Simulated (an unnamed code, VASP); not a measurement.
## Two plane-wave programs on AlW14

```xyz
15
Lattice="6.3684 0.0000 0.0000 0.0000 6.3684 0.0000 0.0000 0.0000 6.3684" Properties=species:S:1:pos:R:3 pbc="T T T"
W    -0.0020   -0.0104   -0.0084
W     0.0127    0.0042    3.1833
W     1.5907    1.5823    4.7661
W     0.0127    3.1813    0.0063
W     1.5907    4.7641    1.5843
W    -0.0390    3.2046    3.2067
W     1.6049    4.7409    4.7429
W     3.1897    0.0043    0.0063
W     4.7725    1.5822    1.5843
W     3.2130   -0.0475    3.2067
W     4.7493    1.5964    4.7429
W     3.2131    3.2046   -0.0454
W     4.7493    4.7409    1.5984
W     4.7685    4.7600    4.7621
Al    1.6973    1.6889    1.6910
```

Alike in both runs: functional PBE; k mesh 3 × 3 × 3; occupations methfessel-paxton of order 1, width 0.1 eV; no spin polarisation.

The unnamed code relaxed the structure, and its values are those at the end. VASP's run is a single point on that final structure, the one shown.

```csv
,VASP,unnamed code
version,VASP 6.6.1,unnamed code
potentials or method,"VASP PAW PBE potentials, release 64 (W_sv, Al), cutoff 400 eV",plane-wave PAW DFT
valence electrons in the cell,199,199
```

```tsv
	VASP	unnamed code	unnamed code less VASP
rms of the force components (eV/Å)	0.007	0.001	-0.0060
```

Neither program's run includes spin-orbit coupling.

Time and hardware:

- unnamed code: 12 s of wall time on 8 threads of an Intel Xeon 6975P-C (Granite Rapids), started by `dft run input.yaml --threads 8 --pin off --max-ram 18841MiB --backend cpu --events-out ev --progress --plain --runs-dir out`.

Each run was timed once on a shared host, so it is rough. The unnamed code's time covers its whole relaxation, of 6 steps. The unnamed code was a development build.
